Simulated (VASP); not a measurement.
The system is FeO.

```
Fe O
1.0
     0.00000    2.15426    2.15426
     2.15426    0.00000    2.15426
     2.15426    2.15426    0.00000
Fe O
1 1
Cartesian
  0.0000 0.0000 0.0000
  2.1543 2.1543 2.1543
```

Base run:

- Program: VASP 6.6.1
- Functional: PBE
- Potentials or basis: VASP PAW PBE potentials, release 64 (Fe, O)
- Cutoff: 520 eV
- k mesh: 14 × 14 × 14
- Occupations: gaussian, width 0.05 eV
- Spin: no spin polarisation

Its results: band gap on the k mesh zero (bands 7 and 8 overlap by 0.82 eV); pressure -25.6 GPa.

Problem. The run is repeated on the same cell with these changes: spin from no spin polarisation to collinear spin, ferromagnetic start; further incar settings from ALGO = Normal; EDIFF = 1e-06; NBANDS = 14 to ALGO = Normal; EDIFF = 1e-06; NBANDS = 18. What comes out?

Solution. Band gap on the k mesh zero (filled and empty bands overlap); pressure 0.1 GPa; net moment 4.00 μB per cell; site moments Fe +3.62; O +0.30 μB.

Caveats: semilocal functionals often make such compounds metallic where correlation or magnetic order opens a gap, which also shifts bond lengths; the cell stands under tension (at least some runs); a cell with one magnetic atom can't hold antiferromagnetic order, which such compounds often take (at least some runs).

Cost: of two timed runs behind this (PBE single point; inputs of 2 atoms), the shorter took 21 s of wall time and the longer 47 s, on one MPI rank of Intel Xeon 8481C. Launch command: `mpirun -np 1 vasp_std > vasp.out`. The hosts were shared, so the times are rough.
